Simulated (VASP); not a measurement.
System: TiTe2, a slab with vacuum.

```
Ti Te
1.0
     3.76738    0.00000    0.00000
    -1.88369    3.26265    0.00000
     0.00000    0.00000   31.57399
Ti Te
1 2
Cartesian
  0.0000 2.1751 9.0000
  1.8837 1.0875 10.7620
  1.8837 1.0875 7.2380
```

Base run:

* Program: VASP 6.6.1
* Functional: LDA
* Potentials or basis: VASP PAW LDA potentials, release 64 (Ti_sv, Te)
* Cutoff: 520 eV
* k mesh: 12 × 12 × 1
* Occupations: gaussian, width 0.01 eV
* Spin: no spin polarisation

Its results: band gap on the k mesh 0.17 eV (least direct gap 0.55 eV); largest force 0.294 eV/Å.

Question: The run is repeated on the same cell with these changes: functional from LDA to r2SCAN; potentials or basis from VASP PAW LDA potentials, release 64 (Ti_sv, Te) to VASP PAW PBE potentials, release 64 (Ti_sv, Te). What comes out?

Answer: Band gap on the k mesh 0.56 eV (least direct gap 0.94 eV); largest force 0.030 eV/Å.

Caveats: spin-orbit coupling is left out, which moves the levels of the heavy elements; the PAW data sets were made with another functional, which shifts forces and pressure a little (at least some runs).

A k mesh can miss the band edges.

Wall times with 3 atoms in the input: LDA single point, 4.4 min; r2SCAN single point, 34 min. They ran on one MPI rank of Intel Xeon Platinum 8375C (Ice Lake). Launch command: `mpirun -np 1 vasp_std > vasp.out`. This isn't a like-for-like benchmark. The hosts were shared with other jobs, which can slow a run.
